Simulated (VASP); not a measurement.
# InP: relaxation of cell and atoms with PBE

Crystal: InP.

```xyz
2
Lattice="0.0000 2.9450 2.9450 2.9450 0.0000 2.9450 2.9450 2.9450 0.0000" Properties=species:S:1:pos:R:3 pbc="T T T"
In    0.0000    0.0000    0.0000
P     1.4725    1.4725    1.4725
```

```yaml
Program: VASP 6.6.1
Task: relaxation of cell and atoms
Functional: PBE
Potentials_or_basis: VASP PAW PBE potentials, release 64 (In_d, P)
Cutoff: 500 eV
k_mesh: 8 × 8 × 8
Occupations: gaussian, width 0.02 eV
Spin: no spin polarisation
Dipole_correction: no
Further_INCAR_settings: ALGO = Normal; EDIFF = 1e-07; IBRION = 2; EDIFFG = -0.002; NSW = 100; ISIF = 3
```

```json
{"Relaxed volume": "26.43 Å³/atom", "Relaxed cell": "a = 4.213 Å, b = 4.213 Å, c = 4.213 Å, α = 60.00°, β = 60.00°, γ = 60.00°", "Space group after relaxing (to 0.1 Å)": "F-43m (No. 216)", "Energy gained by relaxing": "6.0 meV/atom", "Ionic steps": "3", "Pressure after relaxing": "0.0 GPa", "Band gap on the k mesh": "0.44 eV"}
```

The path:
| step | energy change (eV) | largest force (eV/Å) | pressure (GPa) | volume (Å³) |
| --- | --- | --- | --- | --- |
| 1 | 0.0000 | 0.0000 | 2.21 | 51.08 |
| 2 | -0.0094 | 0.0000 | -0.93 | 53.74 |
| 3 | -0.0119 | 0.0000 | 0.01 | 52.87 |

Final structure:
```
CELL_PARAMETERS angstrom
0.00000 2.97889 2.97889
2.97889 0.00000 2.97889
2.97889 2.97889 0.00000
ATOMIC_POSITIONS crystal
In 0.00000 0.00000 0.00000
P 0.25000 0.25000 0.25000
```

Levels at points of the mesh, in eV from the valence-band top:
```csv
k point,band 7,band 8,band 9,band 10,band 11,band 12
"(0.00, 0.00, 0.00)",0.00,0.00,0.00,0.44,4.09,4.09
"(0.50, 0.00, 0.00)",-5.48,-0.90,-0.90,1.38,4.80,4.80
"(0.50, 0.50, 0.00)",-5.54,-2.16,-2.16,1.84,2.26,8.91
```

Wall time 43 s on 1 thread of Intel Xeon 8481C, with other jobs on the host, peak memory 0.18 GiB.

Caveat: semilocal functionals underestimate gaps, and a narrow one can read as zero; spin-orbit coupling is left out, which moves the levels of the heavy elements.
